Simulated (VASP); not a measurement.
Input of a VASP 6.6.1 run:

The input INCAR:

```
PREC     = Accurate       # precision mode
ENCUT    = 500            # plane-wave cutoff, eV
EDIFF    = 1E-6           # SCF threshold, eV
ISMEAR   = 0              # smearing method
SIGMA    = 0.05           # smearing width, eV
LREAL    = F              # projectors in reciprocal space
LASPH    = T              # aspherical terms in the spheres
NELM     = 120            # most SCF steps
ALGO     = Normal         # electronic algorithm
ISIF     = 2              # what is computed and relaxed
LWAVE    = F              # write WAVECAR
LCHARG   = T              # write CHGCAR
GGA      = PS             # functional
LELF     = T              # ELF
LVHAR    = T            
NBANDS   = 60             # bands
GGA_COMPAT= F
```

The input KPOINTS:

```
regular mesh
0
Gamma
  7 5 3
```

Contents of POSCAR:

```
ZrS2
1.0
    1.8136931898     -3.1414087540      0.0000000000
    0.0000000000      0.0000000000     -5.8807879990
   10.8821591386      6.2828175081     -2.4505243592
Zr S
4 8
Direct
    0.5000000000     -0.0868194450      0.2083500000
    0.0000000000     -0.1909944450      0.4583500000
    0.5000000000     -0.2951694450      0.7083500000
    0.0000000000     -0.3993444450      0.9583500000
    0.5000000000      0.7355455449      0.0416833333
    0.0000000000      0.6313705449      0.2916833333
    0.5000000000      0.5271955449      0.5416833333
    0.0000000000      0.4230205449      0.7916833333
    0.0000000000      0.1949905651      0.1250166667
    0.5000000000      0.0908155651      0.3750166667
    0.0000000000     -0.0133594349      0.6250166667
    0.5000000000     -0.1175344349      0.8750166667
```

Potentials or basis: VASP PAW PBE potentials, release 64 (Zr_sv, S).

Launch:

```bash
$ cat potpaw_PBE.64/Zr_sv/POTCAR potpaw_PBE.64/S/POTCAR > POTCAR
$ mpirun -np 1 vasp_std > vasp.out
```

(1) Estimate the largest force.

(2) Estimate the band gap on the k mesh.

Results:

(1) 5.060 eV/Å.

(2) zero (bands 48 and 49 overlap by 0.27 eV).

Caveat: the cell differs from its parent crystal (the part above a cut slid along it); the PAW data sets were made with another functional, which shifts forces and pressure a little.

Timing: the PBEsol single point behind this (12 atoms in its input) took 13 min on one MPI rank of virtual AMD Turin. The host was shared with other jobs.
